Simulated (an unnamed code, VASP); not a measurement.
**One calculation of Sc, two programs**

POSCAR

```
Sc
1.0
    0.0000000000      2.1796800000      2.0888600000
    2.1796800000      0.0000000000      2.0888600000
    2.1796800000      2.1796800000      0.0000000000
Sc
1
Direct
    0.0000000000      0.0000000000      0.0000000000
```

File INCAR.step1:

```
SYSTEM = Sc
  PREC = Accurate
  ENCUT = 520
  ISMEAR = 0
  SIGMA = 0.15
  LREAL = .False.
  LASPH = .True.
  NELM = 80
  NBANDS = 12
  GGA = PE
  ALGO = Normal
  EDIFF = 1E-4
  LWAVE = .True.
  LCHARG = .False.
```

Contents of INCAR.step2:

```
SYSTEM = Sc
  PREC = Accurate
  ENCUT = 520
  EDIFF = 1E-6
  ISMEAR = 0
  SIGMA = 0.15
  LREAL = .False.
  LASPH = .True.
  NELM = 80
  ALGO = Normal
  ISIF = 2
  LWAVE = .False.
  LCHARG = .False.
  METAGGA = R2SCAN
  LMIXTAU = .True.
  NBANDS = 12
  ISTART = 1
```

The input KPOINTS:

```
Automatic mesh
0
Gamma
  18 18 18
  0 0 0
```

Input for the unnamed code:

```yaml
crystal:
  lattice:
    - [0.0, 2.17968, 2.08886]
    - [2.17968, 0.0, 2.08886]
    - [2.17968, 2.17968, 0.0]
  atoms:
    - { symbol: Sc, position: [0.0, 0.0, 0.0] }
basis:
  ecutwfc: 500
kpoints:
  mp_grid: { grid: [18, 18, 18] }
hamiltonian:
  xc: r2scan
scf:
  occupations: { method: gaussian, width: 0.15 }
output:
  forces: true
  stress: true
  eigenvalues: true
```

Change from the starting cell: strain -0.040 along x and y, -0.080 along z, atoms carried along.

Alike in both runs: task single point; functional r2SCAN; k mesh 18 × 18 × 18; occupations gaussian, width 0.15 eV; no spin polarisation.

|  | VASP | unnamed code |
| --- | --- | --- |
| version | VASP 6.6.1 | unnamed code |
| potentials or method | VASP PAW PBE potentials, release 64 (Sc_sv) | scalar-relativistic, plane waves, PAW |
| plane-wave cutoff (eV) | 520 | 500 |
| valence electrons in the cell | 11 | 11 |

```tsv
	VASP	unnamed code	unnamed code less VASP
gap on the k mesh at the Fermi level (eV)	none	none	-
pressure (GPa)	17.4	17.0	-0.33
traceless stress, the component that is largest in VASP (GPa)	0.31	0.30	-0.009
```

VASP's potentials were made for PBE, not for r2SCAN. A gap of «none» marks a metal or a gap that the smearing closes. With one functional, cell and mesh, what is left measures potentials, basis and numerics.

How long it took:

|  | unnamed code | VASP |
| --- | --- | --- |
| wall time | 11 s | not given |
| run on | 1 thread | 1 core |
| processor | Arm Neoverse V1 | Intel Xeon 8259CL |
| launch command | `dft run input.yaml --threads 1 --pin off --max-ram 2560MiB --backend cpu --events-out ev --progress --plain --runs-dir out` | `mpirun -np 1 vasp_std > vasp.out` |

Each run was timed once on a host shared with other jobs, which can slow it. A run may also have computed things that aren't shown. The unnamed code was a development build. These times show the scale of the cost.
